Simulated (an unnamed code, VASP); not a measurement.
**SiMo3: VASP beside the unnamed code**

```
CELL_PARAMETERS angstrom
4.88500 0.00000 0.00000
0.00000 4.88500 0.00000
0.00000 0.00000 4.88500
ATOMIC_POSITIONS crystal
Si 0.50000 0.50000 0.50000
Si 0.00000 0.00000 0.00000
Mo 0.00000 0.50000 0.25000
Mo 0.00000 0.50000 0.75000
Mo 0.50000 0.75000 0.00000
Mo 0.50000 0.25000 0.00000
Mo 0.75000 0.00000 0.50000
Mo 0.25000 0.00000 0.50000
```

Alike in both runs: functional r2SCAN; k mesh 8 × 8 × 8; occupations gaussian, width 0.1 eV; no spin polarisation.

The unnamed code relaxed the structure, and its values are those at the end. VASP's run is a single point on that final structure, the one shown.

|  | VASP | unnamed code |
| --- | --- | --- |
| version | VASP 6.6.1 | unnamed code |
| potentials or method | VASP PAW PBE potentials, release 64 (Si, Mo_sv) | scalar-relativistic, plane waves, PAW |
| plane-wave cutoff (eV) | 520 | 500 |
| valence electrons in the cell | 92 | 92 |

|  | VASP | unnamed code | unnamed code less VASP |
| --- | --- | --- | --- |
| gap on the k mesh at the Fermi level (eV) | none | none | - |
| pressure (GPa) | 1.0 | 0.0 | -0.98 |

VASP's potentials were made for PBE, not for r2SCAN. A gap of «none» marks a metal or a gap that the smearing closes.

Cost of the runs:

|  | VASP | unnamed code |
| --- | --- | --- |
| wall time | not given | 94 s |
| run on | 1 core | 1 thread |
| processor | Intel Xeon Platinum 8259CL (Skylake/Cascade Lake) | Arm Neoverse V2 |
| launch command | `mpirun -np 1 vasp_std > vasp.out` | `dft run input.yaml --threads 1 --pin off --max-ram 3072MiB --backend cpu --events-out ev --progress --plain --runs-dir out` |

Each time is that of a single run on a host shared with other jobs, which can slow it. The unnamed code's time covers its whole relaxation, of 4 steps. The unnamed code was a development build.
